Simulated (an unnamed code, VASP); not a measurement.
**Two plane-wave programs on HfO2**

File POSCAR:

```
HfO2
1.0
    3.5768243315      0.0000000000      0.0000000000
    0.0000000000      3.5768243315      0.0000000000
    0.0000000000      0.0000000000      5.2026739475
Hf O
2 4
Direct
    0.5000000000      0.5005205856      0.5000000000
    0.0000000000     -0.0005205856      0.0000000000
    0.0000000000      0.4993702564      0.6961635355
    0.5000000000      0.0006297436      0.8038364645
    0.5000000000     -0.0167746566      0.3038364645
    0.0000000000      0.5167746566      0.1961635355
```

The input INCAR.step1:

```
ALGO     = Normal         # electronic algorithm
EDIFF    = 1E-4           # SCF threshold, eV
ENCUT    = 520            # plane-wave cutoff, eV
GGA      = PE             # functional
ISMEAR   = 0              # smearing method
LASPH    = T              # aspherical terms in the spheres
LCHARG   = F              # write CHGCAR
LREAL    = F              # projectors in reciprocal space
LWAVE    = T              # write WAVECAR
NBANDS   = 31             # bands
NELM     = 80             # most SCF steps
PREC     = Accurate       # precision mode
SIGMA    = 0.05           # smearing width, eV
```

The input INCAR.step2:

```
ALGO     = Normal         # electronic algorithm
EDIFF    = 1E-6           # SCF threshold, eV
ENCUT    = 520            # plane-wave cutoff, eV
ISIF     = 2              # what is computed and relaxed
ISMEAR   = 0              # smearing method
ISTART   = 1            
LASPH    = T              # aspherical terms in the spheres
LCHARG   = F              # write CHGCAR
LMIXTAU  = T            
LREAL    = F              # projectors in reciprocal space
LWAVE    = F              # write WAVECAR
METAGGA  = R2SCAN         # meta-GGA
NBANDS   = 31             # bands
NELM     = 80             # most SCF steps
PREC     = Accurate       # precision mode
SIGMA    = 0.05           # smearing width, eV
```

KPOINTS

```
k-points
0
Gamma
  6 6 6
```

Input for the unnamed code:

```yaml
crystal:
  lattice:
    - [3.5768243315, 0.0, 0.0]
    - [0.0, 3.5768243315, 0.0]
    - [0.0, 0.0, 5.2026739475]
  atoms:
    - { symbol: Hf, position: [0.5, 0.5005205856, 0.5] }
    - { symbol: Hf, position: [0.0, -0.0005205856, 0.0] }
    - { symbol: O, position: [0.0, 0.4993702564, 0.6961635355] }
    - { symbol: O, position: [0.5, 0.0006297436, 0.8038364645] }
    - { symbol: O, position: [0.5, -0.0167746566, 0.3038364645] }
    - { symbol: O, position: [0.0, 0.5167746566, 0.1961635355] }
basis:
  ecutwfc: 500
kpoints:
  mp_grid: { grid: [6, 6, 6] }
hamiltonian:
  xc: r2scan
scf:
  occupations: { method: gaussian, width: 0.05 }
output:
  forces: true
  stress: true
  eigenvalues: true
```

Change from the starting cell: mode 17 (675.9 1/cm) frozen in, largest displacement -0.060 Å.

Alike in both runs: task single point; functional r2SCAN; k mesh 6 × 6 × 6; occupations gaussian, width 0.05 eV; no spin polarisation.

```csv
,VASP,unnamed code
version,VASP 6.6.1,unnamed code
potentials or method,"VASP PAW PBE potentials, release 64 (Hf_pv, O)","scalar-relativistic, plane waves, PAW"
plane-wave cutoff (eV),520,500
valence electrons in the cell,44,76
```

```csv
,VASP,unnamed code,unnamed code less VASP
gap on the k mesh at the Fermi level (eV),5.24,5.27,+0.026
least direct gap on the mesh (eV),5.32,5.34,+0.019
pressure (GPa),-2.9,0.6,+3.56
"traceless stress, the component that is largest in VASP (GPa)",-2.79,-2.95,-0.166
rms of the force components (eV/Å),0.566,0.573,+0.0068
```

VASP's potentials were made for PBE, not for r2SCAN. Atom by atom the forces differ by 0.032 eV/Å (rms over components). With one functional, cell and mesh, what is left measures potentials, basis and numerics. VASP's potentials hold 44 valence electrons a cell and the unnamed code's 76, so a difference there can come from the potentials and not from the codes.

Neither program's run includes spin-orbit coupling.

Time and hardware:

- unnamed code: 10 s of wall time on 2 threads of an Intel Xeon Platinum 8375C (Ice Lake), started by `dft run input.yaml --threads 2 --pin off --max-ram 5120MiB --backend cpu --events-out ev --progress --plain --runs-dir out`.

Each run was timed once on a shared host, so it is rough. A run may also have computed things that aren't shown. The unnamed code was a development build. These times show the scale of the cost.
